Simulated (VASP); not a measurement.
# Mo: single point with PBEsol

Mo:

```
Mo
1.0
    -1.81833    1.81811    1.25772
     1.81811   -1.81833    1.25772
     2.99951    2.99951   -1.25813
Mo
2
Direct
  0.99995 0.00005 0.00000
  0.75005 0.24995 0.50000
```

```
Program                : VASP 6.6.1
Task                   : single point
Functional             : PBEsol
Potentials or basis    : VASP PAW PBE potentials, release 64 (Mo_sv)
Cutoff                 : 520 eV
k mesh                 : 15 × 15 × 8
Occupations            : fermi-dirac, width 0.1 eV
Spin                   : no spin polarisation
Dipole correction      : no
Further INCAR settings : ALGO = Normal; EDIFF = 1e-07; NBANDS = 21
```

* Pressure: 44.4 GPa
* Largest force: 0.008 eV/Å
* Band gap on the k mesh: zero (bands 14 and 15 overlap by 2.19 eV)

Forces in eV/Å, atoms in the order of the input:
```
Mo  -0.005  0.005  0.000
Mo   0.005 -0.005  0.000
```

Stress tensor (GPa, compression positive):
```
44.49  1.92 -0.01
 1.92 44.49 -0.01
-0.01 -0.01 44.19
```

Levels at points of the mesh, in eV from the Fermi level:
```
           k point  band 10  band 11  band 12  band 13  band 14  band 15  band 16  band 17  band 18  band 19
(0.00, 0.00, 0.00)    -5.95    -3.00    -2.77    -1.49     0.37     0.84     0.94     2.54     2.59     2.68
(0.00, 0.00, 0.50)    -5.51    -2.64    -2.64    -1.65    -1.65     0.28     0.28     1.62     1.62     3.77
```

Wall time 7.5 min on 1 thread of Oxide Virtual Turin-like Processor, on a shared host, peak memory 0.29 GiB.

Caveat: the cell stands under pressure; the PAW data sets were made with another functional, which shifts forces and pressure a little.
